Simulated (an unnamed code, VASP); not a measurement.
**One calculation of ZnO, two programs**

File INCAR:

```
PREC = Accurate
ENCUT = 520
EDIFF = 1E-6
ISMEAR = 0
SIGMA = 0.05
LREAL = False
LASPH = True
NELM = 120
ALGO = Normal
ISIF = 2
LWAVE = False
LCHARG = False
LDIPOL = True
IDIPOL = 3
DIPOL = 0.5 0.5 0.380
GGA = PE
IVDW = 12
NBANDS = 26
GGA_COMPAT = False
NELMDL = -8
```

KPOINTS

```
Automatic mesh
0
Gamma
  9 9 1
```

POSCAR

```
ZnO
1.0
    3.2718507611      0.0000000000      0.0000000000
   -1.6359253806      2.8335058765      0.0000000000
    0.0000000000      0.0000000000     17.5000000000
Zn O
2 2
Direct
    0.3333333333      0.6666666667      0.2571428571
    0.3333333333      0.6666666667      0.5028571429
    0.6666666667      0.3333333333      0.2571428571
    0.6666666667      0.3333333333      0.5028571429
```

Input for the unnamed code:

```yaml
crystal:
  lattice:
    - [3.2718507611, 0.0, 0.0]
    - [-1.6359253806, 2.8335058765, 0.0]
    - [0.0, 0.0, 17.5]
  atoms:
    - { symbol: Zn, position: [0.3333333333, 0.6666666667, 0.2571428571] }
    - { symbol: O, position: [0.6666666667, 0.3333333333, 0.2571428571] }
    - { symbol: Zn, position: [0.3333333333, 0.6666666667, 0.5028571429] }
    - { symbol: O, position: [0.6666666667, 0.3333333333, 0.5028571429] }
basis:
  ecutwfc: 420
kpoints:
  mp_grid: { grid: [9, 9, 1] }
hamiltonian:
  xc: pbe
  pseudopotentials: { kind: paw, paw: { folder: soft_1 } }
  dispersion: d3bj
scf:
  occupations: { method: gaussian, width: 0.05 }
output:
  forces: true
  eigenvalues: true
efield:
  axis: 3
  dipole_correction: true
  ramp_width: 0.04
```

Alike in both runs: task single point; functional PBE; dispersion D3(BJ); k mesh 9 × 9 × 1; occupations gaussian, width 0.05 eV; no spin polarisation.

```csv
,VASP,unnamed code
version,VASP 6.6.1,unnamed code
potentials or method,"VASP PAW PBE potentials, release 64 (Zn, O), cutoff 520 eV","scalar-relativistic, plane waves, PAW"
valence electrons in the cell,36,36
```

VASP gave:

```
gap on the k mesh at the Fermi level (eV) : 1.36
least direct gap on the mesh (eV)         : 1.36
rms of the force components (eV/Å)        : 0.021
```

Q: Estimate the unnamed code's values.

A: gap on the k mesh at the Fermi level (eV): 1.35; least direct gap on the mesh (eV): 1.35; rms of the force components (eV/Å): 0.022.

Cost of the runs:

|  | unnamed code | VASP |
| --- | --- | --- |
| wall time | 4.1 s | not given |
| run on | 1 thread | 1 core |
| processor | AMD EPYC 7R43 (Zen 3) | Intel Xeon Platinum 8259CL (Skylake/Cascade Lake) |
| launch command | `dft run input.yaml --threads 1 --pin off --max-ram 3072MiB --backend cpu --events-out ev --progress --plain --runs-dir out` | `mpirun -np 1 vasp_std > vasp.out` |

Each time is that of a single run on a shared host, so it is rough. A time includes anything else that the run computed. The unnamed code was a development build. These times show the scale of the cost.
